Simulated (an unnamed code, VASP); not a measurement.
**HfNbF3 in VASP and in the unnamed code**

```
CELL_PARAMETERS angstrom
2.94810 0.00000 0.00000
0.00000 3.77523 3.33638
0.00000 -3.77523 3.33638
ATOMIC_POSITIONS crystal
Hf 0.50000 0.27418 0.27418
Nb 0.00000 0.91512 0.91512
F 0.50000 0.62509 0.05212
F 0.50000 0.05212 0.62509
F 0.00000 0.52649 0.52649
```

Change from the starting cell: species swapped into the ZrPbO3 type (Amm2, No. 38).

Alike in both runs: functional PBE; k mesh 6 × 4 × 4; occupations gaussian, width 0.1 eV; no spin polarisation.

The unnamed code relaxed the structure, and its values are those at the end. VASP's run is a single point on that final structure, the one shown.

|  | VASP | unnamed code |
| --- | --- | --- |
| version | VASP 6.6.1 | unnamed code |
| potentials or method | VASP PAW PBE potentials, release 64 (Hf_pv, Nb_sv, F) | scalar-relativistic, plane waves, PAW |
| plane-wave cutoff (eV) | 520 | 420 |
| valence electrons in the cell | 44 | 60 |

|  | VASP | unnamed code | unnamed code less VASP |
| --- | --- | --- | --- |
| gap on the k mesh at the Fermi level (eV) | 0.33 | 0.33 | 0.000 |
| least direct gap on the mesh (eV) | 0.42 | 0.42 | 0.000 |
| pressure (GPa) | -1.1 | 0.0 | +1.09 |
| rms of the force components (eV/Å) | 0.056 | 0.008 | -0.0471 |

With one functional, cell and mesh, what is left measures potentials, basis and numerics. VASP's potentials hold 44 valence electrons a cell and the unnamed code's 60, so a difference there can come from the potentials and not from the codes.

Spin-orbit coupling is off throughout.

How long it took:

|  | VASP | unnamed code |
| --- | --- | --- |
| wall time | not given | 107 s |
| run on | 1 core | 1 thread |
| processor | Intel Xeon Platinum 8175M (Skylake/Cascade Lake) | Intel Xeon at 2.5 GHz (Skylake/Cascade Lake) |
| launch command | `mpirun -np 1 vasp_std > vasp.out` | `dft run input.yaml --threads 1 --pin off --max-ram 2560MiB --backend cpu --events-out ev --progress --plain --runs-dir out` |

Each run was timed once on a host shared with other jobs, which can slow it. The unnamed code's time covers its whole relaxation, of 7 steps. The unnamed code was a development build. These times show the scale of the cost.
